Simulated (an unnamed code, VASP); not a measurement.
## One calculation of In2O3, two programs

```
In O
1.0
     2.75387    1.58995    4.85414
    -2.75387    1.58995    4.85414
     0.00000   -3.17990    4.85414
In O
4 6
Cartesian
  0.0000 0.0000 9.3629
  0.0000 0.0000 12.4807
  0.0000 0.0000 5.1995
  0.0000 0.0000 2.0817
  -1.9371 -0.1752 6.0677
  0.8168 1.7652 6.0677
  1.1203 -1.5899 6.0677
  1.9371 0.1752 8.4947
  -1.1203 1.5899 8.4947
  -0.8168 -1.7652 8.4947
```

Alike in both runs: functional r2SCAN; k mesh 6 × 6 × 6; occupations gaussian, width 0.02 eV; no spin polarisation.

The unnamed code relaxed the structure, and its values are those at the end. VASP's run is a single point on that final structure, the one shown.

|  | VASP | unnamed code |
| --- | --- | --- |
| version | VASP 6.6.1 | unnamed code |
| potentials or method | VASP PAW PBE potentials, release 64 (In_d, O) | scalar-relativistic, plane waves, PAW |
| plane-wave cutoff (eV) | 520 | 500 |
| valence electrons in the cell | 88 | 88 |

VASP gave:

- gap on the k mesh at the Fermi level (eV): 1.81
- least direct gap on the mesh (eV): 1.85
- pressure (GPa): 1.1
- rms of the force components (eV/Å): 0.009

Q: Which values does the unnamed code return?

A: gap on the k mesh at the Fermi level (eV): 1.80; least direct gap on the mesh (eV): 1.84; pressure (GPa): 0.0; rms of the force components (eV/Å): 0.000.

VASP's potentials were made for PBE, not for r2SCAN.

Cost of the runs:

|  | unnamed code | VASP |
| --- | --- | --- |
| wall time | 133 s | not given |
| run on | 1 thread | 1 core |
| processor | Intel Xeon Platinum 8488C (Sapphire Rapids) | AMD EPYC 9755 |
| launch command | `dft run input.yaml --threads 1 --pin off --max-ram 2560MiB --backend cpu --events-out ev --progress --plain --runs-dir out` | `mpirun -np 1 vasp_std > vasp.out` |

Each run was timed once on a host shared with other jobs, which can slow it. The unnamed code's time covers its whole relaxation, of 5 steps. The unnamed code was a development build.
